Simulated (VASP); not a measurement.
A run of VASP 6.6.1:

Contents of INCAR:

```
SYSTEM = Rb2TcF6
PREC = Accurate
ENCUT = 520
EDIFF = 1E-6
ISMEAR = 0
SIGMA = 0.05
LREAL = .False.
LASPH = .True.
NELM = 150
ALGO = Normal
ISIF = 2
LWAVE = .False.
LCHARG = .False.
ISPIN = 2
MAGMOM = 0 0 1.96 0.04 0.04 0.04 0.04 0.04 0.04
LORBIT = 11
LMAXMIX = 4
LDAU = .True.
LDAUTYPE = 2
LDAUL = -1 2 -1
LDAUU = 0 8 0
LDAUJ = 0 0 0
LDAUPRINT = 1
GGA = CA
NBANDS = 50
```

Contents of KPOINTS:

```
Automatic mesh
0
Gamma
  4 4 4
  0 0 0
```

POSCAR

```
Rb2TcF6
1.0
    5.9490027400      0.0000000000      0.0000000000
   -2.9745013700      5.1519875000      0.0000000000
    0.0000000000      0.0000000000      4.7590005000
Rb Tc F
2 1 6
Direct
    0.3333333333      0.6666666667      0.3003000000
    0.6666666667      0.3333333333      0.6997000000
    0.0000000000      0.0000000000      0.0000000000
    0.3137000000      0.1568500000      0.2229000000
    0.8431500000      0.1568500000      0.2229000000
    0.8431500000      0.6863000000      0.2229000000
    0.1568500000      0.3137000000      0.7771000000
    0.1568500000      0.8431500000      0.7771000000
    0.6863000000      0.8431500000      0.7771000000
```

Potentials or basis: VASP PAW LDA potentials, release 64 (Rb_sv, Tc_pv, F).

The run is started by

```console
$ cat potpaw_LDA.64/Rb_sv/POTCAR potpaw_LDA.64/Tc_pv/POTCAR potpaw_LDA.64/F/POTCAR > POTCAR
$ mpirun -np 1 vasp_std > vasp.out
```

Hardware: 1 thread of Intel Xeon 8481C, on a shared host.

Task: Estimate the wall time of this run.

Result: Run time: 3.6 min on 1 thread of Intel Xeon 8481C, with other jobs on the host, peak memory 0.33 GiB. Counts: scf iterations 15, k points 13.
